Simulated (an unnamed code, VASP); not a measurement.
**BN in VASP and in the unnamed code**

File INCAR:

```
SYSTEM = BN
ALGO     = Normal         ! electronic algorithm
EDIFF    = 1E-6           ! SCF threshold, eV
ENCUT    = 520            ! plane-wave cutoff, eV
GGA      = PE             ! functional
ISIF     = 2              ! what is computed and relaxed
ISMEAR   = 0              ! smearing method
LASPH    = .True.         ! aspherical terms in the spheres
LCHARG   = .True.         ! write CHGCAR
LELF     = .True.         ! ELF
LREAL    = .False.        ! projectors in reciprocal space
LVHAR    = .True.       
LWAVE    = .False.        ! write WAVECAR
NBANDS   = 16             ! bands
NELM     = 80             ! most SCF steps
PREC     = Accurate       ! precision mode
SIGMA    = 0.02           ! smearing width, eV
```

File KPOINTS:

```
k-points
0
Gamma
  12 12 4
  0 0 0
```

Contents of POSCAR:

```
BN
1.0
    2.4116938823      0.0003814831      0.0000000000
   -1.2054993601      2.1959117680      0.0000000000
    0.0000000000      0.0000000000      8.4834212394
B N
2 2
Direct
    0.3264416345      0.6525902788      0.2500000000
    0.6735583655      0.3474097212      0.7500000000
    0.3438745516      0.6881408291      0.7500000000
    0.6561254484      0.3118591709      0.2500000000
```

Input for the unnamed code:

```yaml
crystal:
  lattice:
    - [2.4116938823, 0.0003814831, 0.0]
    - [-1.2054993601, 2.195911768, 0.0]
    - [0.0, 0.0, 8.4834212394]
  atoms:
    - { symbol: B, position: [0.3264416345, 0.6525902788, 0.25] }
    - { symbol: B, position: [0.6735583655, 0.3474097212, 0.75] }
    - { symbol: "N", position: [0.3438745516, 0.6881408291, 0.75] }
    - { symbol: "N", position: [0.6561254484, 0.3118591709, 0.25] }
basis:
  ecutwfc: 420
kpoints:
  mp_grid: { grid: [12, 12, 4] }
  band_path: { path: [VBM, CBM], npoints: 2 }
hamiltonian:
  xc: pbe
scf:
  occupations: { method: gaussian, width: 0.02 }
output:
  forces: true
  stress: true
  eigenvalues: true
checkpoint:
  read: start.run
  write: ck
  compress: false
  write_wavefunctions: false
  write_every: 100000
```

Alike in both runs: task single point; functional PBE; k mesh 12 × 12 × 4; occupations gaussian, width 0.02 eV; no spin polarisation.

```csv
,VASP,unnamed code
version,VASP 6.6.1,unnamed code
potentials or method,"VASP PAW PBE potentials, release 64 (B, N)","scalar-relativistic, plane waves, PAW"
plane-wave cutoff (eV),520,420
valence electrons in the cell,16,16
```

```csv
,VASP,unnamed code,unnamed code less VASP
gap on the k mesh at the Fermi level (eV),4.31,4.31,+0.001
least direct gap on the mesh (eV),4.78,4.78,+0.003
pressure (GPa),9.5,9.4,-0.05
"traceless stress, the component that is largest in VASP (GPa)",19.02,18.89,-0.135
```

Cost of the runs:

|  | VASP | unnamed code |
| --- | --- | --- |
| wall time | not given | 12 s |
| run on | 1 core | 1 thread |
| processor | Intel Xeon 8259CL | Arm Neoverse V2 |
| launch command | `mpirun -np 1 vasp_std > vasp.out` | `dft run input.yaml --threads 1 --pin off --max-ram 2560MiB --backend cpu --events-out ev --progress --plain --runs-dir out` |

Each run was timed once on a host shared with other jobs, which can slow it. A time includes anything else that the run computed. The unnamed code was a development build. These times show the scale of the cost.
